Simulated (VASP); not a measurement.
# Ge2As (R-3m) in VASP: further runs, part 2 of 2

VASP 6.6.1.

### Step 3. Single point, PBE

Input file INCAR:

```
SYSTEM = Ge2As
PREC = Accurate ; ENCUT = 500
EDIFF = 1E-6 ; ISMEAR = 0
SIGMA = 0.2 ; LREAL = .FALSE.
LASPH = .TRUE. ; NELM = 120
ALGO = Normal ; ISIF = 2
LWAVE = .FALSE. ; LCHARG = .TRUE.
GGA = PE ; LELF = .TRUE.
LVHAR = .TRUE. ; NBANDS = 24
GGA_COMPAT = .FALSE.
```

Input file KPOINTS:

```
regular mesh
0
G
  5 5 5
  0 0 0
```

Input file POSCAR:

```
Ge2As
1.0
    2.5062609884      1.4469904563      2.6957365400
   -2.5062609884      1.4469904563      2.6957365400
    0.0000000000     -2.8939809126      2.6957365400
Ge As
2 1
Direct
    0.1668056328      0.1668056328      0.1668056328
    0.8331943672      0.8331943672      0.8331943672
    0.5000000000      0.5000000000      0.5000000000
```

Potentials or basis: VASP PAW PBE potentials, release 64 (Ge_d, As).

Started as:

```sh
cat potpaw_PBE.64/Ge_d/POTCAR potpaw_PBE.64/As/POTCAR > POTCAR
mpirun -np 1 vasp_std > vasp.out
```

OUTCAR:

```text
SYSTEM = Ge2As
   PREC = Accurate
   ENCUT = 500
   EDIFF = 1E-6
   ISMEAR = 0
   LREAL = .FALSE.
   LASPH = .TRUE.
   NELM = 120
   ISIF = 2
   GGA = PE

 ion  position               nearest neighbor table
   1  0.167  0.167  0.167-   3 2.69   2 2.70   3 2.89   3 2.89   3 2.89   2 2.89   2 2.89   2 2.89

   2  0.833  0.833  0.833-   3 2.69   1 2.70   3 2.89   3 2.89   3 2.89   1 2.89   1 2.89   1 2.89

   3  0.500  0.500  0.500-   1 2.69   2 2.69   1 2.89   2 2.89   1 2.89   1 2.89   2 2.89   2 2.89

  LATTYP: Found a trigonal (rhomboedric) cell.
 ALAT       =     3.9550121385
 COS(alpha) =     0.1968679777

  Lattice vectors:

 A1 = (   2.5062609884,   1.4469904563,   2.6957365400)
 A2 = (  -2.5062609884,   1.4469904563,   2.6957365400)
 A3 = (   0.0000000000,  -2.8939809126,   2.6957365400)

Analysis of symmetry for initial positions (statically):
=====================================================================
 Subroutine PRICEL returns:
 Original cell was already a primitive cell.

 Routine SETGRP: Setting up the symmetry group for a
 trigonal (rhombohedral) supercell.

 Subroutine GETGRP returns: Found 12 space group operations
 (whereof 12 operations were pure point group operations)
 out of a pool of 12 trial point group operations.

The static configuration has the point symmetry D_3d.

Analysis of symmetry for dynamics (positions and initial velocities):
=====================================================================
 Subroutine PRICEL returns:
 Original cell was already a primitive cell.

 Routine SETGRP: Setting up the symmetry group for a
 trigonal (rhombohedral) supercell.

 Subroutine GETGRP returns: Found 12 space group operations
 (whereof 12 operations were pure point group operations)
 out of a pool of 12 trial point group operations.

The dynamic configuration has the point symmetry D_3d.

 Subroutine INISYM returns: Found 12 space group operations
 (whereof 12 operations are pure point group operations),
 and found     1 'primitive' translations

----------------------------------------------------------------------------------------

                                     Primitive cell

  volume of cell :      58.6571

  direct lattice vectors                    reciprocal lattice vectors
     2.506260988  1.446990456  2.695736540     0.199500372  0.115181594  0.123652044
    -2.506260988  1.446990456  2.695736540    -0.199500372  0.115181594  0.123652044
     0.000000000 -2.893980913  2.695736540     0.000000000 -0.230363187  0.123652044

  length of vectors
     3.955012139  3.955012139  3.955012138     0.261451766  0.261451766  0.261451766

  position of ions in fractional coordinates (direct lattice)
     0.166805633  0.166805633  0.166805633
     0.833194367  0.833194367  0.833194367
     0.500000000  0.500000000  0.500000000

  ion indices of the primitive-cell ions
   primitive index   ion index
                 1           1
                 2           2
                 3           3

----------------------------------------------------------------------------------------

 KPOINTS: regular mesh

Automatic generation of k-mesh.
 Grid dimensions read from file:
 generate k-points for:    5    5    5

 Generating k-lattice:

  Cartesian coordinates                     Fractional coordinates (reciprocal lattice)
     0.039900074  0.023036319  0.024730409     0.200000000  0.000000000 -0.000000000
    -0.039900074  0.023036319  0.024730409     0.000000000  0.200000000 -0.000000000
     0.000000000 -0.046072637  0.024730409    -0.000000000 -0.000000000  0.200000000

  Length of vectors
     0.052290353  0.052290353  0.052290353

  Shift w.r.t. Gamma in fractional coordinates (k-lattice)
     0.000000000  0.000000000  0.000000000

 Subroutine IBZKPT returns following result:
 ===========================================

 Found     19 irreducible k-points:

 Following reciprocal coordinates:
            Coordinates               Weight
  0.000000  0.000000  0.000000      1.000000
  0.200000 -0.000000  0.000000      6.000000
  0.400000 -0.000000  0.000000      6.000000
  0.200000  0.200000  0.000000      6.000000
  0.400000  0.200000  0.000000     12.000000
 -0.400000  0.200000  0.000000     12.000000
[... 11 lines left out ...]
  0.400000  0.400000  0.400000      2.000000
 -0.400000  0.400000  0.400000      6.000000
   k-points           NKPTS =     19   k-points in BZ     NKDIM =     19   number of bands    NBANDS=     24
   number of dos      NEDOS =    301   number of ions     NIONS =      3
   total plane-waves  NPLWV =  27000
   dimension x,y,z NGX =    30 NGY =   30 NGZ =   30
   dimension x,y,z NGXF=    60 NGYF=   60 NGZF=   60
   ions per type =               2   1
   NGX,Y,Z   is equivalent  to a cutoff of  12.61, 12.61, 12.61 a.u.
   NGXF,Y,Z  is equivalent  to a cutoff of  25.22, 25.22, 25.22 a.u.
 SYSTEM =  Ge2As
   PREC   = accura    normal or accurate (medium, high low for compatibility)
   ISTART =      0    job   : 0-new  1-cont  2-samecut
   ICHARG =      2    charge: 1-file 2-atom 10-const
   ISPIN  =      1    spin polarized calculation?
   LNONCOLLINEAR =      F non collinear calculations
   LSORBIT =      F    spin-orbit coupling
   LASPH  =      T    aspherical Exc in radial PAW
   ENCUT  =  500.0 eV  36.75 Ry    6.06 a.u.   7.21  7.21  7.21*2*pi/ulx,y,z
   NELM   =    120;   NELMIN=  2; NELMDL= -5     # of ELM steps
   EDIFF  = 0.1E-05   stopping-criterion for ELM
   LREAL  =      F    real-space projection
   EDIFFG = 0.1E-04   stopping-criterion for IOM
   NSW    =      0    number of steps for IOM
   IBRION =     -1    ionic relax: 0-MD 1-quasi-New 2-CG
   NFREE  =      0    steps in history (QN), initial steepest desc. (CG)
   ISIF   =      2    stress and relaxation
   ISYM   =      2    0-nonsym 1-usesym 2-fastsym
   POTIM  = 0.5000    time-step for ionic-motion
   TEBEG  =    0.0;   TEEND  =   0.0 temperature during run
   PSTRESS=    0.0 pullay stress
   NELECT =      33.0000    total number of electrons
   NUPDOWN=      -1.0000    fix difference up-down
   EMIN   =  10.00;   EMAX   =-10.00  energy-range for DOS
   EFERMI =   0.00;   METHOD = LEGACY
   ISMEAR =     0;   SIGMA  =   0.20  broadening in eV -4-tet -1-fermi 0-gaus
   EFERMI_NEDOS =   21; number of points for ismear=-14 and -15
   IALGO  =     38    algorithm
   IMIX   =      4    mixing-type and parameters
     AMIX     =   0.40;   BMIX     =  1.00
     AMIX_MAG =   1.60;   BMIX_MAG =  1.00
  volume/ion in A,a.u.               =      19.55       131.95
  Fermi-wavevector in a.u.,A,eV,Ry     =   1.351468  2.553905 24.850593  1.826467
  Thomas-Fermi vector in A             =   2.478888
   LORBIT       =      0    0 simple, 1 ext, 2 COOP (PROOUT), +10 PAW based schemes
   GGA     = PE    functional components
   LHFCALC =     F    Hartree Fock is set to
   AEXX    =    0.0000 exact exchange contribution
   IVDW    =     0    specifies the selected vdW correction
   LEPSILON=     F    determine dielectric tensor
   LRPA    =     F    only Hartree local field effects (RPA)
 non-spin polarized calculation
 Gauss-broadening in eV      SIGMA  =   0.20
  energy-cutoff  :      500.00
  volume of cell :       58.66
 maximum number of plane-waves:      1501
 NGX is ok and might be reduce to    30

 number of electron      32.9999997 magnetization

 Free energy of the ion-electron system (eV)
  ---------------------------------------------------
  ext. energy  EPLUGINS =         0.00000000
  ---------------------------------------------------
  free energy    TOTEN  =       -13.12417227 eV

  energy without entropy =      -13.11195806  energy(sigma->0) =      -13.11806517

 E-fermi :   6.3612     XC(G=0): -10.8867

 val. band max:        6.2566286046   @ k =   0.2000   0.2000   0.0000
 cond. band min:       6.4547422654   @ k =  -0.2000   0.2000   0.0000
 fundamental gap:      0.1981136607
 Fermi energy:         6.3612374879

 k-point     1 :       0.0000    0.0000    0.0000
  band No.  band energies     occupation
      1     -18.5048      2.00000
      2     -18.4675      2.00000
      3     -18.4675      2.00000
      4     -18.4565      2.00000
      5     -18.4565      2.00000
      6     -18.4285      2.00000
[... 16 lines left out ...]
     23      13.4348      0.00000
     24      13.4348      0.00000
[... 463 lines left out ...]
      2     -18.4739      2.00000
      3     -18.4571      2.00000
      4     -18.4310      2.00000
      5     -18.4308      2.00000
      6     -18.4268      2.00000
[... 16 lines left out ...]
     23      16.0409      0.00000
     24      18.8391      0.00000

------------------------ aborting loop because EDIFF is reached ----------------------------------------

  FORCE on cell =-STRESS in cart. coord.  units (eV):
  Direction    XX          YY          ZZ          XY          YZ          ZX
  --------------------------------------------------------------------------------------
  -------------------------------------------------------------------------------------
  Total       -0.0082283     -0.0082283     -0.0022844      0.0000000     -0.0000000      0.0000000
  in kB       -0.2247489     -0.2247489     -0.0623974      0.0000000     -0.0000000      0.0000000
  external PRESSURE =      -0.1706317 kB  Pullay stress =       0.0000000 kB

 VOLUME and BASIS-vectors are now :
 -----------------------------------------------------------------------------
  energy-cutoff  :      500.00
  volume of cell :       58.66
      direct lattice vectors                 reciprocal lattice vectors
     2.506260988  1.446990456  2.695736540     0.199500372  0.115181594  0.123652044
    -2.506260988  1.446990456  2.695736540    -0.199500372  0.115181594  0.123652044
     0.000000000 -2.893980913  2.695736540     0.000000000 -0.230363187  0.123652044

 POSITION                                       TOTAL-FORCE (eV/Angst)
 -----------------------------------------------------------------------------------
      0.00000      0.00000      1.34899        -0.000000     -0.000000      0.015861
      0.00000      0.00000      6.73822        -0.000000      0.000000     -0.015861
      0.00000      0.00000      4.04360         0.000000     -0.000000      0.000000
 -----------------------------------------------------------------------------------
    total drift:                               -0.000000      0.000000     -0.000000

  FREE ENERGIE OF THE ION-ELECTRON SYSTEM (eV)
  ---------------------------------------------------
  free  energy   TOTEN  =       -13.1241722709 eV

  energy  without entropy=      -13.1119580641  energy(sigma->0) =      -13.11806517
```

OSZICAR:

```text
N       E                     dE             d eps       ncg     rms          rms(c)
DAV:   1     0.244195052202E+03    0.24420E+03   -0.15399E+04  1064   0.330E+03
DAV:   2     0.235073535936E+02   -0.22069E+03   -0.21087E+03   928   0.683E+02
DAV:   3    -0.118930717886E+02   -0.35400E+02   -0.35001E+02  1136   0.146E+02
DAV:   4    -0.131158769995E+02   -0.12228E+01   -0.12218E+01  1000   0.308E+01
DAV:   5    -0.131375127518E+02   -0.21636E-01   -0.21635E-01  1088   0.492E+00    0.262E+00
DAV:   6    -0.131268455604E+02    0.10667E-01   -0.21163E-02  1248   0.196E+00    0.151E+00
DAV:   7    -0.131241496610E+02    0.26959E-02   -0.16383E-02  1280   0.143E+00    0.130E-01
DAV:   8    -0.131241382358E+02    0.11425E-04   -0.17844E-03  1080   0.578E-01    0.577E-02
DAV:   9    -0.131241733152E+02   -0.35079E-04   -0.13178E-04  1104   0.123E-01    0.220E-02
DAV:  10    -0.131241726053E+02    0.70990E-06   -0.15289E-05  1072   0.445E-02    0.584E-03
DAV:  11    -0.131241722709E+02    0.33443E-06   -0.10132E-06   736   0.128E-02
   1 F= -.13124172E+02 E0= -.13118065E+02  d E =-.122142E-01
```

Wall time 14 s (1 thread of Intel Xeon (Emerald Rapids), shared host); peak memory 0.17 GiB.

What came out:

```yaml
Free_energy: -13.1242 eV
Pressure: 0.0 GPa
Largest_force: 0.016 eV/Å
Band_gap_on_the_k_mesh: zero (an odd number of electrons rules out a gap without spin polarisation)
```

Forces in eV/Å, atoms in the order of the input:
```
Ge   0.000  0.000  0.016
Ge   0.000  0.000 -0.016
As   0.000  0.000  0.000
```

Caveat: an odd number of electrons without spin polarisation forces a metal; a magnetic or distorted state may lie lower.

### Step 4. Relaxation of cell and atoms, PBE

Input file INCAR:

```
  ALGO = Normal
  EDIFF = 1E-7
  EDIFFG = -0.08
  ENCUT = 500
  GGA = PE
  GGA_COMPAT = False
  IBRION = 2
  ISIF = 3
  ISMEAR = 0
  LASPH = True
  LCHARG = False
  LREAL = False
  LWAVE = False
  NELM = 120
  NELMIN = 4
  NSW = 36
  PREC = Accurate
  SIGMA = 0.2
```

Input file KPOINTS:

```
k-points
0
Gamma
  5 5 5
```

Input file POSCAR:

```
Ge2As
1.0
    2.6853168400      1.5503684000      3.0464301600
   -2.6853168400      1.5503684000      3.0464301600
    0.0000000000     -3.1007368000      3.0464301600
Ge As
2 1
Direct
    0.1254635900      0.1254635900      0.1254635900
    0.8745364100      0.8745364100      0.8745364100
    0.5000000000      0.5000000000      0.5000000000
```

Started as:

```sh
cat potpaw_PBE.64/Ge_d/POTCAR potpaw_PBE.64/As/POTCAR > POTCAR
mpirun -np 1 vasp_std > vasp.out
```

Run time: 2.9 min. Hardware: 1 thread of Intel Xeon 8481C, shared host; peak memory 0.2 GiB.

The run converged. Its results:

```yaml
Free_energy: -13.1258 eV
Relaxed_volume: 19.48 Å³/atom
Relaxed_cell: a = 3.951 Å, b = 3.951 Å, c = 3.951 Å, α = 78.54°, β = 78.54°, γ = 78.54°
Space_group_after_relaxing_to_0.1_Å: R-3m (No. 166)
Energy_gained_by_relaxing: 477.0 meV/atom
Ionic_steps: 17
Pressure_after_relaxing: 0.3 GPa
Largest_force_after_relaxing: 0.045 eV/Å
Band_gap_on_the_k_mesh: zero (an odd number of electrons rules out a gap without spin polarisation)
```

Forces on the atoms (eV/Å):
```
Ge   0.000  0.000  0.045
Ge   0.000  0.000 -0.045
As   0.000  0.000  0.000
```

Stress tensor (GPa, compression positive):
```
 0.50  0.00  0.00
 0.00  0.50  0.00
 0.00  0.00 -0.10
```

The path:
```
step  energy change (eV)  largest force (eV/Å)  pressure (GPa)  volume (Å³)
   1              0.0000                3.0364           -5.48        76.10
   2             -0.8733                0.0264           -4.31        66.67
   3             -0.8773                0.0808           -3.80        66.09
   4             -0.9939                0.3341            1.01        60.29
   5             -0.9976                0.4215            2.09        59.32
   6             -1.1214                1.0529            2.88        57.90
   7             -0.7209                2.4098           12.16        53.06
   8             -1.1762                1.5599            3.85        56.82
   9             -1.1828                1.8013            4.84        56.09
  10             -1.2269                1.6345            4.47        56.13
  11             -1.2397                1.3274            4.21        56.17
  12             -1.3154                0.9527            2.90        56.86
  13             -1.4180                0.3026           -0.08        58.76
  14             -1.4260                0.1696           -0.86        59.37
  15             -1.4265                0.1320           -1.09        59.57
  16             -1.4290                0.1084           -0.78        59.26
  17             -1.4310                0.0449            0.30        58.43
```

Final structure:
```xyz
3
Lattice="2.5010 1.4440 2.6967 -2.5010 1.4440 2.6967 0.0000 -2.8880 2.6967" Properties=species:S:1:pos:R:3 pbc="T T T"
Ge    0.0000    0.0000    1.3450
Ge    0.0000    0.0000    6.7452
As    0.0000    0.0000    4.0451
```

Levels at points of the mesh, in eV from the Fermi level:
```tsv
k point	band 12	band 13	band 14	band 15	band 16	band 17	band 18	band 19	band 20
(0.00, 0.00, 0.00)	-6.91	-5.27	-2.57	-2.57	-1.63	-1.63	0.81	1.46	5.88
```

Caveat: the volume moved by over 15 % at a fixed basis, so the end points are rough; an odd number of electrons without spin polarisation forces a metal; a magnetic or distorted state may lie lower; the relaxation stopped at a loose force limit of 0.08 eV/Å, so its end isn't a converged minimum.

### Step 5. Overview

| task | cell | k mesh | gap on the mesh (eV) | pressure (GPa) | largest force (eV/Å) |
| --- | --- | --- | --- | --- | --- |
| single point | a = 6.053 Å, angles 52.4°, 6 atoms, atomic positions A | 4 × 4 × 4 | none | 0.5 | 0.07 |
| single point | a = 3.955 Å, angles 78.6°, 3 atoms, atomic positions B | 5 × 5 × 5 | none | 0.0 | 0.02 |
| relaxation of cell and atoms | relaxed from a = 4.347 Å, angles 76.3°, 3 atoms, atomic positions C | 5 × 5 × 5 | none | 0.3 | 0.04 |

Alike in all rows: level PBE; potentials or basis VASP PAW PBE potentials, release 64 (Ge_d, As); no spin polarisation; cutoff (eV) 500; smearing gaussian 0.2 eV.

Caveats: an odd number of electrons without spin polarisation forces a metal (at least some runs); a magnetic or distorted state may lie lower (at least some runs); the volume moved by over 15 % at a fixed basis, so the end points are rough (at least some runs); the relaxation stopped at a loose force limit of 0.08 eV/Å, so its end isn't a converged minimum (at least some runs).

Total energies depend on the potentials used, so only differences within one code and one set of settings carry meaning.

The gap in the log of VASP goes by the Fermi energy; the results here count the filled bands.